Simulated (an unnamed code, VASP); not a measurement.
# Si2Mo in VASP and in the unnamed code

```
CELL_PARAMETERS angstrom
4.51144 0.00000 0.00000
0.00000 4.51462 0.00000
0.00000 0.00000 20.21733
ATOMIC_POSITIONS crystal
Si 0.50000 0.75247 0.37097
Si 0.00000 0.49717 0.40385
Si 0.00000 0.00212 0.46762
Si 0.50000 0.74682 0.50050
Si 0.50000 0.25177 0.56427
Si 0.00000 0.99647 0.59715
Mo 0.50000 0.24965 0.43573
Mo 0.00000 0.49930 0.53238
Mo 0.50000 0.74894 0.62903
```

Alike in both runs: task single point; functional PBEsol; k mesh 8 × 8 × 1; occupations gaussian, width 0.1 eV; no spin polarisation.

|  | VASP | unnamed code |
| --- | --- | --- |
| version | VASP 6.6.1 | unnamed code |
| potentials or method | VASP PAW PBE potentials, release 64 (Si, Mo_sv) | scalar-relativistic, plane waves, PAW |
| plane-wave cutoff (eV) | 400 | 420 |
| valence electrons in the cell | 66 | 66 |

```tsv
	VASP	unnamed code	unnamed code less VASP
gap on the k mesh at the Fermi level (eV)	none	none	-
rms of the force components (eV/Å)	0.600	0.606	+0.0056
```

VASP's potentials were made for PBE, not for PBEsol. A gap of «none» marks a metal or a gap that the smearing closes.

Run times:

|  | VASP | unnamed code |
| --- | --- | --- |
| wall time | not given | 14 s |
| run on | 1 core | 2 threads |
| processor | virtual AMD Turin | Intel Xeon 6975P-C (Granite Rapids) |
| launch command | `mpirun -np 1 vasp_std > vasp.out` | `dft run input.yaml --threads 2 --pin off --max-ram 5120MiB --backend cpu --events-out ev --progress --plain --runs-dir out` |

Each time is that of a single run on a host shared with other jobs, which can slow it. A run may also have computed things that aren't shown. The unnamed code was a development build. These times show the scale of the cost.
